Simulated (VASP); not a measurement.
The system is Ir.

```
Ir
1.0
     0.00000    1.91560    1.91560
     1.91560    0.00000    1.91560
     1.91560    1.91560    0.00000
Ir
1
Cartesian
  0.0000 0.0000 0.0000
```

Base run:

* Program: VASP 6.6.1
* Functional: PBE
* Potentials or basis: VASP PAW PBE potentials, release 64 (Ir)
* Cutoff: 500 eV
* k mesh: 15 × 15 × 15
* Occupations: fermi-dirac, width 0.3 eV
* Spin: no spin polarisation

Its results: band gap on the k mesh zero (an odd number of electrons rules out a gap without spin polarisation); pressure 15.0 GPa.

The run is repeated on the same cell with these changes: occupations from fermi-dirac, width 0.3 eV to fermi-dirac, width 0.2 eV. What comes out?

Band gap on the k mesh zero (an odd number of electrons rules out a gap without spin polarisation); pressure 13.3 GPa.

Caveats: the cell stands under pressure; spin-orbit coupling is left out, which moves the levels of the heavy elements; so wide a smearing shifts energies and pressures (at least some runs).

Time and hardware: of two timed runs behind this (PBE single point), the shorter took 21 s of wall time and the longer 22 s, on one MPI rank of AMD EPYC 7571. Launch command: `mpirun -np 1 vasp_std > vasp.out`. The hosts were shared, so the times are rough.
